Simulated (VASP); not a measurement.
# Ti12H2O in VASP: single point with PBE

Aim: the single point of Ti12H2O with PBE.

Everything below comes from runs of VASP 6.6.1. Logs are shortened: lines on timing, memory, paths and dates and some standing lists are left out, and cuts for length are marked.

## (1) The cell of the first run

The cell holds a slab with vacuum, 15 atoms: a = 5.900 Å, b = 5.900 Å, c = 16.685 Å, α = 90.00°, β = 90.00°, γ = 60.00°.

## (2) Single point, PBE

File INCAR:

```
PREC = Accurate
ENCUT = 520
EDIFF = 1E-6
ISMEAR = -1
SIGMA = 0.1
LREAL = Auto
LASPH = True
NELM = 80
ALGO = Normal
ISIF = 2
LWAVE = False
LCHARG = False
GGA = PE
NBANDS = 89
```

File KPOINTS:

```
Automatic mesh
0
Gamma
  5 5 1
```

File POSCAR:

```
Ti12H2O
1.0
    5.9000000000      0.0000000000      0.0000000000
    2.9500000000      5.1095500000      0.0000000000
    0.0000000000      0.0000000000     16.6846000000
Ti O H
12 1 2
Direct
    0.0000000000      0.0000000000      0.0599355000
    0.5000000000      0.0000000000      0.0599355000
    0.0000000000      0.5000000000      0.0599355000
    0.5000000000      0.5000000000      0.0599355000
   -0.1631613315      0.3267781814      0.1971633688
    0.3280348393      0.3447370469      0.1909334480
   -0.1693440154      0.8281170885      0.1908376176
    0.3414994269      0.8276950615      0.1910263459
    0.0159788256     -0.0317870870      0.3240532467
    0.4868135809      0.0264835036      0.3208920990
    0.0079049835      0.5000601901      0.3319908600
    0.4930389608      0.4994830333      0.3323474410
    0.7503730695      0.5025761630      0.4374168763
    0.8343898479      0.3445175570      0.4712887704
    0.6745839299      0.6602672676      0.4713177355
```

Potentials or basis: VASP PAW PBE potentials, release 64 (Ti_sv, O, H).

Command:

```console
> cat potpaw_PBE.64/Ti_sv/POTCAR potpaw_PBE.64/O/POTCAR potpaw_PBE.64/H/POTCAR > POTCAR
> mpirun -np 1 vasp_std > vasp.out
```

OUTCAR:

```text
PREC = Accurate
   ENCUT = 520
   EDIFF = 1E-6
   ISMEAR = -1
   LREAL = Auto
   LASPH = True
   NELM = 80
   ISIF = 2
   GGA = PE

 ion  position               nearest neighbor table
   1  0.000  0.000  0.060-   7 2.79   8 2.80   5 2.83
   2  0.500  0.000  0.060-   7 2.76   8 2.76   6 2.81
   3  0.000  0.500  0.060-   7 2.75   6 2.75   5 2.86
   4  0.500  0.500  0.060-   6 2.75   8 2.75   5 2.86
   5  0.837  0.327  0.197-   9 2.80   1 2.83  11 2.86  12 2.86   3 2.86   4 2.86
   6  0.328  0.345  0.191-  10 2.71   4 2.75   3 2.75   2 2.81  11 2.87  12 2.87   8 2.89   7 2.89

   7  0.831  0.828  0.191-   3 2.75   2 2.76   9 2.78   1 2.79  10 2.80   8 2.89  11 2.89   6 2.89

   8  0.341  0.828  0.191-   4 2.75   2 2.76   9 2.78  10 2.79   1 2.80   7 2.89   6 2.89  12 2.89

   9  0.016  0.968  0.324-   8 2.78   7 2.78  11 2.79  12 2.79   5 2.80
  10  0.487  0.026  0.321-   6 2.71   8 2.79   7 2.80  12 2.82  11 2.82
  11  0.008  0.500  0.332-  13 2.32   9 2.79  10 2.82   5 2.86  12 2.86   6 2.87   7 2.89
  12  0.493  0.499  0.332-  13 2.33   9 2.79  10 2.82   5 2.86  11 2.86   6 2.87   8 2.89
  13  0.750  0.503  0.437-  15 0.98  14 0.99  11 2.32  12 2.33
  14  0.834  0.345  0.471-  13 0.99
  15  0.675  0.660  0.471-  13 0.98

  LATTYP: Found a hexagonal cell.
 ALAT       =     5.9000001019
 C/A-ratio  =     2.8278982562

  Lattice vectors:

 A1 = (  -2.9500000000,  -5.1095500000,   0.0000000000)
 A2 = (   5.9000000000,   0.0000000000,   0.0000000000)
 A3 = (   0.0000000000,   0.0000000000,  16.6846000000)

Analysis of symmetry for initial positions (statically):
=====================================================================
 Subroutine PRICEL returns:
 Original cell was already a primitive cell.

 Routine SETGRP: Setting up the symmetry group for a
 hexagonal supercell.

 Subroutine GETGRP returns: Found  1 space group operations
 (whereof  1 operations were pure point group operations)
 out of a pool of 24 trial point group operations.

The static configuration has the point symmetry C_1 .

Analysis of symmetry for dynamics (positions and initial velocities):
=====================================================================
 Subroutine PRICEL returns:
 Original cell was already a primitive cell.

 Routine SETGRP: Setting up the symmetry group for a
 hexagonal supercell.

 Subroutine GETGRP returns: Found  1 space group operations
 (whereof  1 operations were pure point group operations)
 out of a pool of 24 trial point group operations.

The dynamic configuration has the point symmetry C_1 .

 Subroutine INISYM returns: Found  1 space group operations
 (whereof  1 operations are pure point group operations),
 and found     1 'primitive' translations

----------------------------------------------------------------------------------------

                                     Primitive cell

  volume of cell :     502.9797

  direct lattice vectors                    reciprocal lattice vectors
     5.900000000  0.000000000  0.000000000     0.169491525 -0.097855976  0.000000000
     2.950000000  5.109550000  0.000000000     0.000000000  0.195711951  0.000000000
     0.000000000  0.000000000 16.684600000     0.000000000  0.000000000  0.059935509

  length of vectors
     5.900000000  5.900000102 16.684600000     0.195711955  0.195711951  0.059935509

  position of ions in fractional coordinates (direct lattice)
     0.000000000  0.000000000  0.059935500
     0.500000000  0.000000000  0.059935500
     0.000000000  0.500000000  0.059935500
     0.500000000  0.500000000  0.059935500
     0.836838669  0.326778181  0.197163369
     0.328034839  0.344737047  0.190933448
     0.830655985  0.828117089  0.190837618
     0.341499427  0.827695062  0.191026346
     0.015978826  0.968212913  0.324053247
     0.486813581  0.026483504  0.320892099
     0.007904983  0.500060190  0.331990860
[... 32 lines left out ...]

  Cartesian coordinates                     Fractional coordinates (reciprocal lattice)
     0.033898305 -0.019571195  0.000000000     0.200000000 -0.000000000  0.000000000
     0.000000000  0.039142390  0.000000000     0.000000000  0.200000000  0.000000000
     0.000000000  0.000000000  0.059935509     0.000000000  0.000000000  1.000000000

  Length of vectors
     0.039142391  0.039142390  0.059935509

  Shift w.r.t. Gamma in fractional coordinates (k-lattice)
     0.000000000  0.000000000  0.000000000

 Subroutine IBZKPT returns following result:
 ===========================================

 Found     13 irreducible k-points:

 Following reciprocal coordinates:
            Coordinates               Weight
  0.000000  0.000000  0.000000      1.000000
  0.200000 -0.000000  0.000000      2.000000
  0.200000  0.200000  0.000000      2.000000
  0.000000  0.200000  0.000000      2.000000
  0.400000 -0.000000  0.000000      2.000000
  0.400000  0.400000  0.000000      2.000000
  0.000000  0.400000  0.000000      2.000000
  0.400000  0.200000  0.000000      2.000000
  0.200000  0.400000  0.000000      2.000000
 -0.200000  0.200000  0.000000      2.000000
 -0.400000  0.200000  0.000000      2.000000
  0.400000 -0.400000  0.000000      2.000000
 -0.200000  0.400000  0.000000      2.000000
   k-points           NKPTS =     13   k-points in BZ     NKDIM =     13   number of bands    NBANDS=     89
   number of dos      NEDOS =    301   number of ions     NIONS =     15
   total plane-waves  NPLWV = 290304
   dimension x,y,z NGX =    48 NGY =   48 NGZ =  126
   dimension x,y,z NGXF=    96 NGYF=   96 NGZF=  252
   ions per type =              12   1   2
   NGX,Y,Z   is equivalent  to a cutoff of  13.53, 13.53, 12.55 a.u.
   NGXF,Y,Z  is equivalent  to a cutoff of  27.05, 27.05, 25.11 a.u.
 SYSTEM =  unknown system
   PREC   = accura    normal or accurate (medium, high low for compatibility)
   ISTART =      0    job   : 0-new  1-cont  2-samecut
   ICHARG =      2    charge: 1-file 2-atom 10-const
   ISPIN  =      1    spin polarized calculation?
   LNONCOLLINEAR =      F non collinear calculations
   LSORBIT =      F    spin-orbit coupling
   LASPH  =      T    aspherical Exc in radial PAW
   ENCUT  =  520.0 eV  38.22 Ry    6.18 a.u.  10.97 10.97 31.02*2*pi/ulx,y,z
   NELM   =     80;   NELMIN=  2; NELMDL= -5     # of ELM steps
   EDIFF  = 0.1E-05   stopping-criterion for ELM
   LREAL  =      T    real-space projection
   EDIFFG = 0.1E-04   stopping-criterion for IOM
   NSW    =      0    number of steps for IOM
   IBRION =     -1    ionic relax: 0-MD 1-quasi-New 2-CG
   NFREE  =      0    steps in history (QN), initial steepest desc. (CG)
   ISIF   =      2    stress and relaxation
   ISYM   =      2    0-nonsym 1-usesym 2-fastsym
   POTIM  = 0.5000    time-step for ionic-motion
   TEBEG  =    0.0;   TEEND  =   0.0 temperature during run
   PSTRESS=    0.0 pullay stress
   NELECT =     152.0000    total number of electrons
   NUPDOWN=      -1.0000    fix difference up-down
   EMIN   =  10.00;   EMAX   =-10.00  energy-range for DOS
   EFERMI =   0.00;   METHOD = LEGACY
   ISMEAR =    -1;   SIGMA  =   0.10  broadening in eV -4-tet -1-fermi 0-gaus
   EFERMI_NEDOS =   21; number of points for ismear=-14 and -15
   IALGO  =     38    algorithm
   IMIX   =      4    mixing-type and parameters
     AMIX     =   0.40;   BMIX     =  1.00
     AMIX_MAG =   1.60;   BMIX_MAG =  1.00
  volume/ion in A,a.u.               =      33.53       226.28
  Fermi-wavevector in a.u.,A,eV,Ry     =   1.098599  2.076051 16.421141  1.206920
  Thomas-Fermi vector in A             =   2.234979
   LORBIT       =      0    0 simple, 1 ext, 2 COOP (PROOUT), +10 PAW based schemes
   GGA     = PE    functional components
   LHFCALC =     F    Hartree Fock is set to
   AEXX    =    0.0000 exact exchange contribution
   IVDW    =     0    specifies the selected vdW correction
   LEPSILON=     F    determine dielectric tensor
   LRPA    =     F    only Hartree local field effects (RPA)
 non-spin polarized calculation
  energy-cutoff  :      520.00
  volume of cell :      502.98
 maximum number of plane-waves:     13555
 NGX is ok and might be reduce to    48

 number of electron     151.9999988 magnetization

 Free energy of the ion-electron system (eV)
  ---------------------------------------------------
  ext. energy  EPLUGINS =         0.00000000
  ---------------------------------------------------
  free energy    TOTEN  =      -101.87199075 eV

  energy without entropy =     -101.08248442  energy(sigma->0) =     -101.47723759

 E-fermi :   1.6544     XC(G=0):  -6.3018

 val. band max:        1.6543958774   @ k =   0.2000   0.4000   0.0000
 cond. band min:       1.6652366346   @ k =   0.0000   0.2000   0.0000
 fundamental gap:      0.0108407573
 Fermi energy:         1.6544036235

 k-point     1 :       0.0000    0.0000    0.0000
  band No.  band energies     occupation
      1     -55.2468      2.00000
      2     -55.2224      2.00000
      3     -55.1942      2.00000
      4     -55.1584      2.00000
      5     -55.1389      2.00000
      6     -55.1375      2.00000
[... 1172 lines left out ...]
     87       2.5251      0.00033
     88       2.5347      0.00030
 [bands above 88 left out]

------------------------ aborting loop because EDIFF is reached ----------------------------------------

  FORCE on cell =-STRESS in cart. coord.  units (eV):
  Direction    XX          YY          ZZ          XY          YZ          ZX
  --------------------------------------------------------------------------------------
  -------------------------------------------------------------------------------------
  Total       -5.4130704     -3.7878338     -0.4445465      0.0193645      0.0277896     -0.0175140
  in kB      -17.2426413    -12.0656586     -1.4160459      0.0616832      0.0885203     -0.0557887
  external PRESSURE =     -10.2414486 kB  Pullay stress =       0.0000000 kB

 VOLUME and BASIS-vectors are now :
 -----------------------------------------------------------------------------
  energy-cutoff  :      520.00
  volume of cell :      502.98
      direct lattice vectors                 reciprocal lattice vectors
     5.900000000  0.000000000  0.000000000     0.169491525 -0.097855976  0.000000000
     2.950000000  5.109550000  0.000000000     0.000000000  0.195711951  0.000000000
     0.000000000  0.000000000 16.684600000     0.000000000  0.000000000  0.059935509

 POSITION                                       TOTAL-FORCE (eV/Angst)
 -----------------------------------------------------------------------------------
      0.00000      0.00000      1.00000         0.004743      0.005159      0.115423
      2.95000      0.00000      1.00000        -0.005825      0.127996     -0.131674
      1.47500      2.55477      1.00000        -0.174397     -0.066366      0.018943
      4.42500      2.55477      1.00000         0.181350     -0.063101      0.021148
      5.90134      1.66969      3.28959        -0.000738      0.002409     -0.000739
      2.95238      1.76145      3.18565        -0.008072      0.005771      0.001372
      7.34382      4.23131      3.18405        -0.006567     -0.012331      0.003970
      4.45655      4.22915      3.18720         0.012323     -0.007547     -0.002132
      2.95050      4.94713      5.40670         0.000312      0.000229     -0.009490
      2.95033      0.13532      5.35396        -0.001129     -0.004545     -0.009267
      1.52182      2.55508      5.53913         0.005838     -0.000286     -0.011544
      4.38240      2.55213      5.54508        -0.005246      0.007833     -0.004009
      5.90980      2.56794      7.29813        -0.000877     -0.009418     -0.047700
      5.93923      1.76033      7.86326        -0.001473     -0.084871      0.024019
      5.92783      3.37367      7.86375        -0.000243      0.099067      0.031680
 -----------------------------------------------------------------------------------
    total drift:                               -0.010534     -0.013603     -0.066768

  FREE ENERGIE OF THE ION-ELECTRON SYSTEM (eV)
  ---------------------------------------------------
  free  energy   TOTEN  =      -101.8719907493 eV

  energy  without entropy=     -101.0824844211  energy(sigma->0) =     -101.47723759
```

It took 67 min on 1 thread of Intel Xeon 8259CL, shared host; peak memory 0.82 GiB.

What came out:

```
Free energy            : -101.8720 eV
Largest force          : 0.193 eV/Å
Band gap on the k mesh : zero (bands 76 and 77 overlap by 0.76 eV)
```

Forces on the atoms (eV/Å):
```
Ti   0.005  0.005  0.115
Ti  -0.006  0.128 -0.132
Ti  -0.174 -0.066  0.019
Ti   0.181 -0.063  0.021
Ti  -0.001  0.002 -0.001
Ti  -0.008  0.006  0.001
Ti  -0.007 -0.012  0.004
Ti   0.012 -0.008 -0.002
Ti   0.000  0.000 -0.009
Ti  -0.001 -0.005 -0.009
Ti   0.006  0.000 -0.012
Ti  -0.005  0.008 -0.004
O   -0.001 -0.009 -0.048
H   -0.001 -0.085  0.024
H    0.000  0.099  0.032
```

Levels at points of the mesh, in eV from the Fermi level:
```csv
k point,band 75,band 76,band 77,band 78,band 79,band 80
"(0.00, 0.00, 0.00)",0.18,0.53,0.66,0.67,0.68,0.70
```

Caveat: there is no dipole correction, which matters where the two faces differ.
